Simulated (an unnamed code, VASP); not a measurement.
# One calculation of CdHg2Se3, two programs

The input INCAR:

```
SYSTEM = CdHg2Se3
PREC = Accurate
ENCUT = 520
EDIFF = 1E-7
ISMEAR = 0
SIGMA = 0.1
LREAL = .FALSE.
LASPH = .TRUE.
NELM = 80
ALGO = Normal
ISIF = 2
LWAVE = .FALSE.
LCHARG = .FALSE.
GGA = PE
NBANDS = 36
```

KPOINTS

```
regular mesh
0
G
  6 6 6
  0 0 0
```

POSCAR

```
CdHg2Se3
1.0
   -2.1249808000      2.1249808000      9.0155300200
    2.1249808000     -2.1249808000      9.0155300200
    2.1249808000      2.1249808000     -9.0155300200
Cd Hg Se
1 2 3
Direct
    0.5000000000      0.5000000000      0.0000000000
    0.8333333300      0.8333333300      0.0000000000
    0.1666666700      0.1666666700      0.0000000000
    0.2500000000      0.7500000000      0.5000000000
    0.5833333300      0.0833333300      0.5000000000
    0.9166666700      0.4166666700      0.5000000000
```

Input for the unnamed code:

```yaml
crystal:
  lattice:
    - [-2.1249808, 2.1249808, 9.01553002]
    - [2.1249808, -2.1249808, 9.01553002]
    - [2.1249808, 2.1249808, -9.01553002]
  atoms:
    - { symbol: Cd, position: [0.5, 0.5, 0.0] }
    - { symbol: Hg, position: [0.83333333, 0.83333333, 0.0] }
    - { symbol: Hg, position: [0.16666667, 0.16666667, 0.0] }
    - { symbol: Se, position: [0.25, 0.75, 0.5] }
    - { symbol: Se, position: [0.58333333, 0.08333333, 0.5] }
    - { symbol: Se, position: [0.91666667, 0.41666667, 0.5] }
basis:
  ecutwfc: 420
kpoints:
  mp_grid: { grid: [6, 6, 6] }
hamiltonian:
  xc: pbe
scf:
  occupations: { method: gaussian, width: 0.1 }
  lower_state_search: "off"
output:
  forces: true
  stress: true
  eigenvalues: true
```

Alike in both runs: task single point; functional PBE; k mesh 6 × 6 × 6; occupations gaussian, width 0.1 eV; no spin polarisation.

|  | VASP | unnamed code |
| --- | --- | --- |
| version | VASP 6.6.1 | unnamed code |
| potentials or method | VASP PAW PBE potentials, release 64 (Cd, Hg, Se) | scalar-relativistic, plane waves, PAW |
| plane-wave cutoff (eV) | 520 | 420 |
| valence electrons in the cell | 54 | 108 |

```csv
,VASP,unnamed code,unnamed code less VASP
gap on the k mesh at the Fermi level (eV),none,none,-
pressure (GPa),6.8,6.4,-0.37
"traceless stress, the component that is largest in VASP (GPa)",-0.06,-0.06,0.000
rms of the force components (eV/Å),0.072,0.070,-0.0012
```

Atom by atom the forces differ by 0.001 eV/Å (rms over components). A gap of «none» marks a metal or a gap that the smearing closes. VASP's potentials hold 54 valence electrons a cell and the unnamed code's 108, so a difference there can come from the potentials and not from the codes.

Spin-orbit coupling is off throughout.

Cost of the runs:

|  | unnamed code | VASP |
| --- | --- | --- |
| wall time | 11 s | not given |
| run on | 1 thread | 1 core |
| processor | Intel Xeon 6975P-C (Granite Rapids) | Intel Xeon Platinum 8488C (Sapphire Rapids) |
| launch command | `dft run input.yaml --threads 1 --pin off --max-ram 2560MiB --backend cpu --events-out ev --progress --plain --runs-dir out` | `mpirun -np 1 vasp_std > vasp.out` |

Each time is that of a single run on a host shared with other jobs, which can slow it. A time includes anything else that the run computed. The unnamed code was a development build. These times show the scale of the cost.
